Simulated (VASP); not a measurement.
A run of VASP 6.6.1 is set up as follows.

INCAR

```
ALGO = Normal ; EDIFF = 1E-6
ENCUT = 500 ; GGA = PE
GGA_COMPAT = F ; ISIF = 2
ISMEAR = -1 ; LASPH = T
LCHARG = F ; LREAL = F
LWAVE = F ; NBANDS = 17
NELM = 120 ; PREC = Accurate
SIGMA = 0.02
```

File KPOINTS:

```
k-points
0
Gamma
  8 8 8
```

File POSCAR:

```
SnTe
1.0
    0.0000000000      3.6111460000      3.6111460000
    3.6111460000      0.0000000000      3.6111460000
    3.6111460000      3.6111460000      0.0000000000
Te Sn
1 1
Direct
    0.2486153980      0.2486153980      0.2513846020
    0.0000000000      0.0000000000      0.0000000000
```

Potentials or basis: VASP PAW PBE potentials, release 64 (Te, Sn_d).

Launch:

```sh
$ cat potpaw_PBE.64/Te/POTCAR potpaw_PBE.64/Sn_d/POTCAR > POTCAR
$ mpirun -np 1 vasp_std > vasp.out
```

(1) Estimate the pressure.

(2) What does it give for the band gap on the k mesh?

(3) Estimate the largest force.

## Answers

(1) -0.1 GPa.

(2) 0.09 eV (least direct gap 0.80 eV).

(3) 0.024 eV/Å.

Caveat: semilocal functionals underestimate gaps, and a narrow one can read as zero; spin-orbit coupling is left out, which moves the levels of the heavy elements.

The PBE single point behind this (2 atoms in its input) needed 4.2 min of wall time on one MPI rank of Intel Xeon 8259CL. The host was shared with other jobs.
